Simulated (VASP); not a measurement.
# MnAs (P6_3/mmc) in VASP: settings compared

Aim: see how the results for MnAs move with the level of theory and the settings. Levels: LDA, PBE. Tasks: single point.

All numbers are computed with VASP 6.6.1; they aren't measurements. Logs are shortened: lines on timing, memory, paths and dates and some standing lists are left out, and cuts for length are marked.

## (1) The cell of the first run

The structure is hexagonal, space group P6_3/mmc (No. 194). The conventional cell has a = 3.710 Å, b = 3.710 Å, c = 5.691 Å, α = 90.00°, β = 90.00°, γ = 120.00°. Within 3.4 Å of As (site symmetry -6m2) lie 6 Mn at 2.57 Å. Mn (site symmetry -3m) has 6 As at 2.57 Å and 2 Mn at 2.85 Å within 3.4 Å.

## (2) Single point, LDA, collinear spin, ferromagnetic start

Input file INCAR:

```
SYSTEM = MnAs
ALGO = Normal
EDIFF = 1E-6
ENCUT = 520
ISIF = 2
ISMEAR = -1
ISPIN = 2
LASPH = .True.
LCHARG = .False.
LMAXMIX = 4
LORBIT = 11
LREAL = .False.
LWAVE = .False.
MAGMOM = 0 0 4 4
NBANDS = 30
NELM = 150
PREC = Accurate
SIGMA = 0.05
```

Input file KPOINTS:

```
k-points
0
Gamma
  8 8 5
  0 0 0
```

Input file POSCAR:

```
MnAs
1.0
    3.7100000000      0.0000000000      0.0000000000
   -1.8550000000      3.2129542480      0.0000000000
    0.0000000000      0.0000000000      5.6910000000
As Mn
2 2
Direct
    0.6666666667      0.3333333333      0.7500000000
    0.3333333333      0.6666666667      0.2500000000
    0.0000000000      0.0000000000      0.5000000000
    0.0000000000      0.0000000000      0.0000000000
```

Potentials or basis: VASP PAW LDA potentials, release 64 (As, Mn_pv).

On the command line:

```console
cat potpaw_LDA.64/As/POTCAR potpaw_LDA.64/Mn_pv/POTCAR > POTCAR
mpirun -np 1 vasp_std > vasp.out
```

OUTCAR:

```text
SYSTEM = MnAs
   EDIFF = 1E-6
   ENCUT = 520
   ISIF = 2
   ISMEAR = -1
   ISPIN = 2
   LASPH = .True.
   LORBIT = 11
   LREAL = .False.
   NELM = 150
   PREC = Accurate

 ion  position               nearest neighbor table
   1  0.667  0.333  0.750-   3 2.57   4 2.57   3 2.57   4 2.57   3 2.57   4 2.57
   2  0.333  0.667  0.250-   3 2.57   4 2.57   3 2.57   4 2.57   3 2.57   4 2.57
   3  0.000  0.000  0.500-   1 2.57   2 2.57   2 2.57   1 2.57   1 2.57   2 2.57   4 2.85   4 2.85

   4  0.000  0.000  0.000-   1 2.57   2 2.57   2 2.57   1 2.57   1 2.57   2 2.57   3 2.85   3 2.85

  LATTYP: Found a hexagonal cell.
 ALAT       =     3.7100000000
 C/A-ratio  =     1.5339622642

  Lattice vectors:

 A1 = (   3.7100000000,   0.0000000000,   0.0000000000)
 A2 = (  -1.8550000000,   3.2129542480,   0.0000000000)
 A3 = (   0.0000000000,   0.0000000000,   5.6910000000)

Analysis of symmetry for initial positions (statically):
=====================================================================
 Subroutine PRICEL returns:
 Original cell was already a primitive cell.

 Routine SETGRP: Setting up the symmetry group for a
 hexagonal supercell.

 Subroutine GETGRP returns: Found 24 space group operations
 (whereof 12 operations were pure point group operations)
 out of a pool of 24 trial point group operations.

The static configuration has the point symmetry D_3d.
 The point group associated with its full space group is D_6h.

Analysis of symmetry for dynamics (positions and initial velocities):
=====================================================================
 Subroutine PRICEL returns:
 Original cell was already a primitive cell.

 Routine SETGRP: Setting up the symmetry group for a
 hexagonal supercell.

 Subroutine GETGRP returns: Found 24 space group operations
 (whereof 12 operations were pure point group operations)
 out of a pool of 24 trial point group operations.

The dynamic configuration has the point symmetry D_3d.
 The point group associated with its full space group is D_6h.

Analysis of structural, dynamic, and magnetic symmetry:
=====================================================================
 Subroutine PRICEL returns:
 Original cell was already a primitive cell.

 Routine SETGRP: Setting up the symmetry group for a
 hexagonal supercell.

 Subroutine GETGRP returns: Found 24 space group operations
 (whereof 12 operations were pure point group operations)
 out of a pool of 24 trial point group operations.

The overall configuration has the point symmetry D_3d.
 The point group associated with its full space group is D_6h.

 Subroutine INISYM returns: Found 24 space group operations
 (whereof 12 operations are pure point group operations),
 and found     1 'primitive' translations

----------------------------------------------------------------------------------------

                                     Primitive cell

  volume of cell :      67.8371

  direct lattice vectors                    reciprocal lattice vectors
     3.710000000  0.000000000  0.000000000     0.269541779  0.155620019  0.000000000
    -1.855000000  3.212954248  0.000000000     0.000000000  0.311240037  0.000000000
     0.000000000  0.000000000  5.691000000     0.000000000  0.000000000  0.175716043

  length of vectors
     3.710000000  3.710000000  5.691000000     0.311240037  0.311240037  0.175716043

  position of ions in fractional coordinates (direct lattice)
     0.666666667  0.333333333  0.750000000
     0.333333333  0.666666667  0.250000000
     0.000000000  0.000000000  0.500000000
     0.000000000  0.000000000  0.000000000

  ion indices of the primitive-cell ions
   primitive index   ion index
                 1           1
                 2           2
                 3           3
                 4           4

----------------------------------------------------------------------------------------

 KPOINTS: k-points

Automatic generation of k-mesh.
 Grid dimensions read from file:
 generate k-points for:    8    8    5

 Generating k-lattice:

  Cartesian coordinates                     Fractional coordinates (reciprocal lattice)
     0.033692722  0.019452502  0.000000000     0.125000000 -0.000000000  0.000000000
     0.000000000  0.038905005  0.000000000     0.000000000  0.125000000  0.000000000
     0.000000000  0.000000000  0.035143209     0.000000000  0.000000000  0.200000000

  Length of vectors
     0.038905005  0.038905005  0.035143209

  Shift w.r.t. Gamma in fractional coordinates (k-lattice)
     0.000000000  0.000000000  0.000000000

 Subroutine IBZKPT returns following result:
 ===========================================

 Found     30 irreducible k-points:

 Following reciprocal coordinates:
            Coordinates               Weight
  0.000000  0.000000  0.000000      1.000000
  0.125000  0.000000  0.000000      6.000000
  0.250000  0.000000  0.000000      6.000000
  0.375000  0.000000  0.000000      6.000000
  0.500000  0.000000  0.000000      3.000000
  0.125000  0.125000  0.000000      6.000000
[... 16 lines left out ...]
  0.250000  0.000000  0.400000     12.000000
  0.375000  0.000000  0.400000     12.000000
 [... further k-points ...]
   k-points           NKPTS =     30   k-points in BZ     NKDIM =     30   number of bands    NBANDS=     30
   number of dos      NEDOS =    301   number of ions     NIONS =      4
   total plane-waves  NPLWV =  32928
   dimension x,y,z NGX =    28 NGY =   28 NGZ =   42
   dimension x,y,z NGXF=    56 NGYF=   56 NGZF=   84
   ions per type =               2   2
   NGX,Y,Z   is equivalent  to a cutoff of  12.55, 12.55, 12.27 a.u.
   NGXF,Y,Z  is equivalent  to a cutoff of  25.09, 25.09, 24.54 a.u.
 SYSTEM =  MnAs
   PREC   = accura    normal or accurate (medium, high low for compatibility)
   ISTART =      0    job   : 0-new  1-cont  2-samecut
   ICHARG =      2    charge: 1-file 2-atom 10-const
   ISPIN  =      2    spin polarized calculation?
   LNONCOLLINEAR =      F non collinear calculations
   LSORBIT =      F    spin-orbit coupling
   LASPH  =      T    aspherical Exc in radial PAW
   ENCUT  =  520.0 eV  38.22 Ry    6.18 a.u.   6.90  6.90 10.58*2*pi/ulx,y,z
   NELM   =    150;   NELMIN=  2; NELMDL= -5     # of ELM steps
   EDIFF  = 0.1E-05   stopping-criterion for ELM
   LREAL  =      F    real-space projection
   EDIFFG = 0.1E-04   stopping-criterion for IOM
   NSW    =      0    number of steps for IOM
   IBRION =     -1    ionic relax: 0-MD 1-quasi-New 2-CG
   NFREE  =      0    steps in history (QN), initial steepest desc. (CG)
   ISIF   =      2    stress and relaxation
   ISYM   =      2    0-nonsym 1-usesym 2-fastsym
   POTIM  = 0.5000    time-step for ionic-motion
   TEBEG  =    0.0;   TEEND  =   0.0 temperature during run
   PSTRESS=    0.0 pullay stress
   NELECT =      36.0000    total number of electrons
   NUPDOWN=      -1.0000    fix difference up-down
   EMIN   =  10.00;   EMAX   =-10.00  energy-range for DOS
   EFERMI =   0.00;   METHOD = LEGACY
   ISMEAR =    -1;   SIGMA  =   0.05  broadening in eV -4-tet -1-fermi 0-gaus
   EFERMI_NEDOS =   21; number of points for ismear=-14 and -15
   IALGO  =     38    algorithm
   IMIX   =      4    mixing-type and parameters
     AMIX     =   0.40;   BMIX     =  1.00
     AMIX_MAG =   1.60;   BMIX_MAG =  1.00
  volume/ion in A,a.u.               =      16.96       114.45
  Fermi-wavevector in a.u.,A,eV,Ry     =   1.325419  2.504679 23.901852  1.756737
  Thomas-Fermi vector in A             =   2.454882
   LORBIT       =     11    0 simple, 1 ext, 2 COOP (PROOUT), +10 PAW based schemes
   GGA     = CA    functional components
   LHFCALC =     F    Hartree Fock is set to
   AEXX    =    0.0000 exact exchange contribution
   IVDW    =     0    specifies the selected vdW correction
   LEPSILON=     F    determine dielectric tensor
   LRPA    =     F    only Hartree local field effects (RPA)
 spin polarized calculation
  energy-cutoff  :      520.00
  volume of cell :       67.84
 maximum number of plane-waves:      1844
 NGX is ok and might be reduce to    28

 number of electron      35.9999987 magnetization       5.6403158

 Free energy of the ion-electron system (eV)
  ---------------------------------------------------
  ext. energy  EPLUGINS =         0.00000000
  ---------------------------------------------------
  free energy    TOTEN  =       -30.98738411 eV

  energy without entropy =      -30.96021213  energy(sigma->0) =      -30.97379812

 E-fermi :   6.6059     XC(G=0): -11.4143

 val. band max:        6.6018546449   @ k =   0.0000   0.0000   0.4000
 cond. band min:       6.6160943835   @ k =   0.3750   0.0000   0.4000
 fundamental gap:      0.0142397386
 Fermi energy:         6.6058958182

 spin component 1

 k-point     1 :       0.0000    0.0000    0.0000
  band No.  band energies     occupation
      1     -42.4976      1.00000
      2     -42.4976      1.00000
      3     -42.4877      1.00000
      4     -42.4877      1.00000
      5     -42.3495      1.00000
      6     -42.2481      1.00000
[... 22 lines left out ...]
     29      16.6986      0.00000
     30      16.6986      0.00000

 k-point     2 :       0.1250    0.0000    0.0000
  band No.  band energies     occupation
      1     -42.4987      1.00000
      2     -42.4979      1.00000
      3     -42.4887      1.00000
      4     -42.4880      1.00000
      5     -42.3493      1.00000
      6     -42.2480      1.00000
[... 22 lines left out ...]
     29      14.7498      0.00000
     30      15.4689      0.00000

 k-point     3 :       0.2500    0.0000    0.0000
  band No.  band energies     occupation
      1     -42.5013      1.00000
      2     -42.4986      1.00000
      3     -42.4910      1.00000
      4     -42.4885      1.00000
      5     -42.3488      1.00000
      6     -42.2477      1.00000
[... 682 lines left out ...]
     29      15.3654      0.00000
     30      16.0911      0.00000

 k-point    24 :       0.3750    0.0000    0.4000
  band No.  band energies     occupation
      1     -42.5003      1.00000
      2     -42.4970      1.00000
      3     -42.4957      1.00000
      4     -42.4926      1.00000
      5     -42.3136      1.00000
      6     -42.2824      1.00000
[... 22 lines left out ...]
     29      15.7243      0.00000
     30      17.5580      0.00000

 [... further k-points ...]

 spin component 2

 k-point     1 :       0.0000    0.0000    0.0000
  band No.  band energies     occupation
      1     -39.6686      1.00000
      2     -39.6686      1.00000
      3     -39.6665      1.00000
      4     -39.6569      1.00000
      5     -39.6569      1.00000
      6     -39.5504      1.00000
[... 22 lines left out ...]
     29      17.4011      0.00000
     30      17.4014      0.00000

 k-point     2 :       0.1250    0.0000    0.0000
  band No.  band energies     occupation
      1     -39.6700      1.00000
      2     -39.6690      1.00000
      3     -39.6662      1.00000
      4     -39.6581      1.00000
      5     -39.6572      1.00000
      6     -39.5503      1.00000
[... 22 lines left out ...]
     29      15.4302      0.00000
     30      15.9822      0.00000

 k-point     3 :       0.2500    0.0000    0.0000
  band No.  band energies     occupation
      1     -39.6733      1.00000
      2     -39.6698      1.00000
      3     -39.6655      1.00000
      4     -39.6610      1.00000
      5     -39.6579      1.00000
      6     -39.5499      1.00000
[... 682 lines left out ...]
     29      15.8579      0.00000
     30      16.5086      0.00000

 k-point    24 :       0.3750    0.0000    0.4000
  band No.  band energies     occupation
      1     -39.6722      1.00000
      2     -39.6683      1.00000
      3     -39.6665      1.00000
      4     -39.6627      1.00000
      5     -39.6251      1.00000
      6     -39.5895      1.00000
[... 22 lines left out ...]
     29      16.1956      0.00000
     30      17.9902      0.00000

 [... further k-points ...]

------------------------ aborting loop because EDIFF is reached ----------------------------------------

  FORCE on cell =-STRESS in cart. coord.  units (eV):
  Direction    XX          YY          ZZ          XY          YZ          ZX
  --------------------------------------------------------------------------------------
  -------------------------------------------------------------------------------------
  Total       -6.0764592     -6.0764592     -7.1654710      0.0000000      0.0000000     -0.0000000
  in kB     -143.5139559   -143.5139559   -169.2342615      0.0000000      0.0000000     -0.0000000
  external PRESSURE =    -152.0873911 kB  Pullay stress =       0.0000000 kB

 VOLUME and BASIS-vectors are now :
 -----------------------------------------------------------------------------
  energy-cutoff  :      520.00
  volume of cell :       67.84
      direct lattice vectors                 reciprocal lattice vectors
     3.710000000  0.000000000  0.000000000     0.269541779  0.155620019  0.000000000
    -1.855000000  3.212954248  0.000000000     0.000000000  0.311240037  0.000000000
     0.000000000  0.000000000  5.691000000     0.000000000  0.000000000  0.175716043

 POSITION                                       TOTAL-FORCE (eV/Angst)
 -----------------------------------------------------------------------------------
      1.85500      1.07098      4.26825         0.000000      0.000000      0.000000
     -0.00000      2.14197      1.42275        -0.000000     -0.000000      0.000000
      0.00000      0.00000      2.84550        -0.000000      0.000000      0.000000
      0.00000      0.00000      0.00000        -0.000000      0.000000      0.000000
 -----------------------------------------------------------------------------------
    total drift:                               -0.000000      0.000000     -0.000000

  FREE ENERGIE OF THE ION-ELECTRON SYSTEM (eV)
  ---------------------------------------------------
  free  energy   TOTEN  =       -30.9873841061 eV

  energy  without entropy=      -30.9602121325  energy(sigma->0) =      -30.97379812

 total charge

# of ion       s       p       d       tot
------------------------------------------
    1        1.230   1.495   0.051   2.775
    2        1.230   1.495   0.051   2.775
    3        0.281   6.232   5.103  11.616
    4        0.281   6.232   5.103  11.616
--------------------------------------------------
tot          3.020  15.453  10.309  28.783

 magnetization (x)

# of ion       s       p       d       tot
------------------------------------------
    1        0.006  -0.116   0.006  -0.103
    2        0.006  -0.116   0.006  -0.103
    3        0.028   0.015   2.814   2.857
    4        0.028   0.015   2.814   2.857
--------------------------------------------------
tot          0.068  -0.202   5.641   5.507
```

It took 51 s on 1 thread of Intel Xeon 6975P-C (Granite Rapids), shared host; peak memory 0.22 GiB.

Results:

| Quantity | Value |
| --- | --- |
| Free energy | -30.9874 eV |
| Pressure | -15.2 GPa |
| Net moment | 5.64 μB per cell |
| Site moments | As -0.10; Mn +2.86 μB |
| Valence electrons inside the program's atomic spheres | As 2.77; Mn 11.62 |

Stress tensor (GPa, compression positive):
```
-14.35   0.00   0.00
  0.00 -14.35   0.00
  0.00   0.00 -16.92
```

Levels at points of the mesh, in eV from the Fermi level:
Spin up:
```tsv
k point	band 17	band 18	band 19	band 20	band 21	band 22	band 23	band 24	band 25	band 26
(0.00, 0.00, 0.00)	-1.45	-1.45	-0.10	0.60	0.60	1.49	3.00	3.00	3.89	5.10
(0.50, 0.00, 0.00)	-1.79	-1.74	-1.70	-1.48	-1.23	-0.27	1.33	3.27	4.83	5.03
```
Spin down:
```
           k point  band 12  band 13  band 14  band 15  band 16  band 17  band 18  band 19
(0.00, 0.00, 0.00)    -1.20    -0.35    -0.35    -0.13    -0.13     0.65     0.65     1.00
(0.50, 0.00, 0.00)    -3.09    -2.70    -1.90    -1.39     0.52     0.54     0.58     0.58
```

Caveat: the cell stands under tension; the run started ferromagnetic, and an antiferromagnetic order may lie lower in energy.

## (3) Single point, PBE, collinear spin, ferromagnetic start

Input file INCAR:

```
SYSTEM = MnAs
PREC = Accurate
ENCUT = 520
EDIFF = 1E-7
ISMEAR = -1
SIGMA = 0.05
LREAL = .FALSE.
LASPH = .TRUE.
NELM = 150
ALGO = Normal
ISIF = 2
LWAVE = .FALSE.
LCHARG = .FALSE.
ISPIN = 2
MAGMOM = 0 0 4 4
LORBIT = 11
LMAXMIX = 4
GGA = PE
NBANDS = 30
```

Input file KPOINTS:

```
Automatic mesh
0
G
  8 8 5
  0 0 0
```

POSCAR is that of step 2.

Potentials or basis: VASP PAW PBE potentials, release 64 (As, Mn_pv).

On the command line:

```console
cat potpaw_PBE.64/As/POTCAR potpaw_PBE.64/Mn_pv/POTCAR > POTCAR
mpirun -np 1 vasp_std > vasp.out
```

OUTCAR:

```text
SYSTEM = MnAs
   PREC = Accurate
   ENCUT = 520
   EDIFF = 1E-7
   ISMEAR = -1
   LREAL = .FALSE.
   LASPH = .TRUE.
   NELM = 150
   ISIF = 2
   ISPIN = 2
   LORBIT = 11
   GGA = PE

 ion  position               nearest neighbor table
   1  0.667  0.333  0.750-   3 2.57   4 2.57   3 2.57   4 2.57   3 2.57   4 2.57
   2  0.333  0.667  0.250-   3 2.57   4 2.57   3 2.57   4 2.57   3 2.57   4 2.57
   3  0.000  0.000  0.500-   1 2.57   2 2.57   2 2.57   1 2.57   1 2.57   2 2.57   4 2.85   4 2.85

   4  0.000  0.000  0.000-   1 2.57   2 2.57   2 2.57   1 2.57   1 2.57   2 2.57   3 2.85   3 2.85

  LATTYP: Found a hexagonal cell.
 ALAT       =     3.7100000000
 C/A-ratio  =     1.5339622642

  Lattice vectors:

[... 1814 lines left out ...]
    -1.855000000  3.212954248  0.000000000     0.000000000  0.311240037  0.000000000
     0.000000000  0.000000000  5.691000000     0.000000000  0.000000000  0.175716043

 POSITION                                       TOTAL-FORCE (eV/Angst)
 -----------------------------------------------------------------------------------
      1.85500      1.07098      4.26825        -0.000000      0.000000      0.000000
     -0.00000      2.14197      1.42275         0.000000     -0.000000      0.000000
      0.00000      0.00000      2.84550         0.000000      0.000000      0.000000
      0.00000      0.00000      0.00000        -0.000000      0.000000      0.000000
 -----------------------------------------------------------------------------------
    total drift:                               -0.000000      0.000000     -0.000000

  FREE ENERGIE OF THE ION-ELECTRON SYSTEM (eV)
  ---------------------------------------------------
  free  energy   TOTEN  =       -28.2288179508 eV

  energy  without entropy=      -28.2069728024  energy(sigma->0) =      -28.21789538

 total charge

# of ion       s       p       d       tot
------------------------------------------
    1        1.227   1.509   0.049   2.785
    2        1.227   1.509   0.049   2.785
    3        0.280   6.239   5.056  11.575
    4        0.280   6.239   5.056  11.575
--------------------------------------------------
tot          3.012  15.498  10.211  28.721

 magnetization (x)

# of ion       s       p       d       tot
------------------------------------------
    1        0.010  -0.141   0.008  -0.123
    2        0.010  -0.141   0.008  -0.123
    3        0.036   0.024   3.133   3.193
    4        0.036   0.024   3.133   3.193
--------------------------------------------------
tot          0.093  -0.233   6.280   6.140
```

stdout:

```text
POSCAR found type information on POSCAR AsMn
 POSCAR found :  2 types and       4 ions
 scaLAPACK will be used
 LDA part: xc-table for (Slater+PW92), standard interpolation
 POSCAR, INCAR and KPOINTS ok, starting setup
 FFT: planning ... GRIDC
 FFT: planning ... GRID_SOFT
 FFT: planning ... GRID
 WAVECAR not read
 entering main loop
```

Run time: 67 s. Hardware: 1 thread of Intel Xeon 6975P-C (Granite Rapids), shared host; peak memory 0.25 GiB.

Results:

```
Free energy                                           : -28.2288 eV
Pressure                                              : -3.4 GPa
Net moment                                            : 6.27 μB per cell
Site moments                                          : As -0.12; Mn +3.19 μB
Valence electrons inside the program's atomic spheres : As 2.79; Mn 11.57
```

Stress tensor (GPa, compression positive):
```
-2.50  0.00  0.00
 0.00 -2.50  0.00
 0.00  0.00 -5.14
```

Caveat: the cell stands under tension; the run started ferromagnetic, and an antiferromagnetic order may lie lower in energy.

(Continued in part 2 of 2.)
